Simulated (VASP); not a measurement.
LaB2N3, 6 atoms in the cell. Symmetry: P-3m1, No. 164, trigonal system. The conventional cell has a = 3.317 Å, b = 3.317 Å, c = 8.120 Å, α = 90.00°, β = 90.00°, γ = 120.00°. Within 3.1 Å of La (site symmetry -3m) lie 6 N at 2.34 Å. B (site symmetry 3m) has 6 N at 2.30 to 2.40 Å within 3.0 Å. Within 3.1 Å of N (site symmetry 3m) lie 3 La at 2.34 Å and 3 B at 2.40 Å. Within 3.0 Å of N (site symmetry -3m) lie 6 B at 2.30 Å. 

| Quantity | Value |
| --- | --- |
| Program | VASP 6.6.1 |
| Task | relaxation of cell and atoms |
| Functional | PBEsol |
| Potentials or basis | VASP PAW PBE potentials, release 64 (La, B, N) |
| Cutoff | 600 eV |
| k mesh | 9 × 9 × 4 |
| Occupations | fermi-dirac, width 0.03 eV |
| Spin | no spin polarisation |
| Dipole correction | no |
| Further INCAR settings | ALGO = Normal; EDIFF = 1e-06; IBRION = 2; EDIFFG = -0.01; NSW = 100; ISIF = 3 |

Potentials or basis: VASP PAW PBE potentials, release 64 (La, B, N).

Command:

```sh
$ cat potpaw_PBE.64/La/POTCAR potpaw_PBE.64/B/POTCAR potpaw_PBE.64/N/POTCAR > POTCAR
$ mpirun -np 1 vasp_std > vasp.out
```

Hardware: 1 thread of Intel(R) Xeon(R) 6975P-C (Granite Rapids), with other jobs on the host.

Task: Estimate the wall time of this run.

Result: It took 25 min on 1 thread of Intel(R) Xeon(R) 6975P-C (Granite Rapids), with other jobs on the host, peak memory 0.3 GiB. Counts: scf iterations 244, k points 43, ion steps 22.
